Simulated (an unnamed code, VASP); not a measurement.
## Ag in VASP and in the unnamed code

```
CELL_PARAMETERS angstrom
0.00000 1.99966 1.99966
1.99966 0.00000 1.99966
1.99966 1.99966 0.00000
ATOMIC_POSITIONS crystal
Ag 0.00000 0.00000 0.00000
```

Alike in both runs: task single point; functional LDA; k mesh 13 × 13 × 13; occupations fermi-dirac, width 0.03 eV; no spin polarisation.

|  | VASP | unnamed code |
| --- | --- | --- |
| version | VASP 6.6.1 | unnamed code |
| potentials or method | VASP PAW LDA potentials, release 64 (Ag), cutoff 520 eV | plane waves (420 eV) with PAW, scalar-relativistic |
| valence electrons in the cell | 11 | 19 |

VASP gave:

| Item | Value |
| --- | --- |
| pressure (GPa) | 0.1 |

Estimate the unnamed code's values.

pressure (GPa): -0.1.

LDA's correlation is that of Perdew and Zunger in VASP and of Perdew and Wang (1992) in the unnamed code. VASP's potentials hold 11 valence electrons a cell and the unnamed code's 19, so a difference there can come from the potentials and not from the codes.

Time and hardware:

|  | VASP | unnamed code |
| --- | --- | --- |
| wall time | not given | 0.61 s |
| run on | 1 core | 2 threads |
| processor | Intel Xeon Platinum 8488C (Sapphire Rapids) | Intel Xeon 6975P-C (Granite Rapids) |
| launch command | `mpirun -np 1 vasp_std > vasp.out` | `dft run input.yaml --threads 2 --pin off --max-ram 5120MiB --backend cpu --events-out ev --progress --plain --runs-dir out` |

Each time is that of a single run on a shared host, so it is rough. A run may also have computed things that aren't shown. The unnamed code was a development build. These times show the scale of the cost.
